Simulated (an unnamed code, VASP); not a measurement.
ZrTaTe4: VASP beside the unnamed code

```
Ta Te Zr
1.0
     3.83253    0.00000    0.00000
    -1.91626    3.31906    0.00000
     0.00000    0.00000   14.50821
Ta Te Zr
1 4 1
Direct
  0.00000 0.00000 0.00000
  0.33333 0.66667 0.87803
  0.33333 0.66667 0.37132
  0.66667 0.33333 0.62868
  0.66667 0.33333 0.12197
  0.00000 0.00000 0.50000
```

Alike in both runs: task single point; functional LDA; k mesh 6 × 6 × 2; occupations gaussian, width 0.05 eV; collinear spin; Hubbard terms Ta d U = 1.0 eV.

|  | VASP | unnamed code |
| --- | --- | --- |
| version | VASP 6.6.1 | unnamed code |
| potentials or method | VASP PAW LDA potentials, release 64 (Ta_pv, Te, Zr_sv) | scalar-relativistic, plane waves, PAW |
| plane-wave cutoff (eV) | 500 | 420 |
| valence electrons in the cell | 47 | 89 |

VASP gave:

| Item | Value |
| --- | --- |
| gap on the k mesh at the Fermi level (eV) | none |
| pressure (GPa) | -4.2 |
| traceless stress, the component that is largest in VASP (GPa) | -0.48 |
| rms of the force components (eV/Å) | 0.186 |

Task: Which values does the unnamed code return?

Result: gap on the k mesh at the Fermi level (eV): none; pressure (GPa): -4.4; traceless stress, the component that is largest in VASP (GPa): -0.58; rms of the force components (eV/Å): 0.219.

LDA's correlation is that of Perdew and Zunger in VASP and of Perdew and Wang (1992) in the unnamed code. The programs project onto different local orbitals, so the same U acts differently, and such runs can settle in different states. Atom by atom the forces differ by 0.036 eV/Å (rms over components). A gap of «none» marks a metal or a gap that the smearing closes. VASP's potentials hold 47 valence electrons a cell and the unnamed code's 89, so a difference there can come from the potentials and not from the codes. The unnamed code's warnings: filled band counts differ across k points, seeded moment not kept, specified occupation not kept, symmetry narrowed by occupation matrices.

Spin-orbit coupling is off throughout.

How long it took:

|  | VASP | unnamed code |
| --- | --- | --- |
| wall time | not given | 24 s |
| run on | 1 core | 4 threads |
| processor | virtual AMD Turin | Arm Neoverse V2 |
| launch command | `mpirun -np 1 vasp_std > vasp.out` | `dft run input.yaml --threads 4 --pin off --max-ram 6144MiB --backend cpu --events-out ev --progress --plain --runs-dir out` |

Each run was timed once on a shared host, so it is rough. A time includes anything else that the run computed. The unnamed code was a development build.
